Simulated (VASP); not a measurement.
Set up this calculation in VASP 6.6.1, as the native input.

* Task: single point
* Functional: PBE
* Potentials or basis: VASP PAW PBE potentials, release 64 (K_sv, Cl)
* Cutoff: 500 eV
* k mesh: 10 × 10 × 10
* Occupations: gaussian, width 0.05 eV
* Spin: no spin polarisation
* Dipole correction: no
* Further INCAR settings: ALGO = Normal; EDIFF = 1e-06; NBANDS = 15

The structure of KCl lies in POSCAR:

```
KCl
1.0
    3.6789069917      0.0000000000      0.0000000000
    0.0000000000      3.6789069917      0.0000000000
    0.0000000000      0.0000000000      3.6789069917
K Cl
1 1
Direct
    0.0000000000      0.0000000000      0.0000000000
    0.5000000000      0.5000000000      0.5000000000
```

The input as run:

INCAR

```
SYSTEM = KCl
ALGO     = Normal         ! electronic algorithm
EDIFF    = 1E-6           ! SCF threshold, eV
ENCUT    = 500            ! plane-wave cutoff, eV
GGA      = PE             ! functional
GGA_COMPAT= .FALSE.      
ISIF     = 2              ! what is computed and relaxed
ISMEAR   = 0              ! smearing method
LASPH    = .TRUE.         ! aspherical terms in the spheres
LCHARG   = .FALSE.        ! write CHGCAR
LREAL    = .FALSE.        ! projectors in reciprocal space
LWAVE    = .FALSE.        ! write WAVECAR
NBANDS   = 15             ! bands
NELM     = 120            ! most SCF steps
PREC     = Accurate       ! precision mode
SIGMA    = 0.05           ! smearing width, eV
```

KPOINTS

```
k-points
0
G
  10 10 10
  0 0 0
```

Potentials or basis: VASP PAW PBE potentials, release 64 (K_sv, Cl).

The run is started by

```bash
$ cat potpaw_PBE.64/K_sv/POTCAR potpaw_PBE.64/Cl/POTCAR > POTCAR
$ mpirun -np 1 vasp_std > vasp.out
```

It gave:

| Property | Result |
| --- | --- |
| Pressure | 3.2 GPa |
| Band gap on the k mesh | 5.39 eV (least direct gap 5.61 eV) |

Caveat: the cell stands under pressure.

It took 30 s on 1 thread of Intel(R) Xeon(R) Platinum 8375C CPU @ 2.90GHz (Ice Lake), on a shared host, peak memory 0.18 GiB.
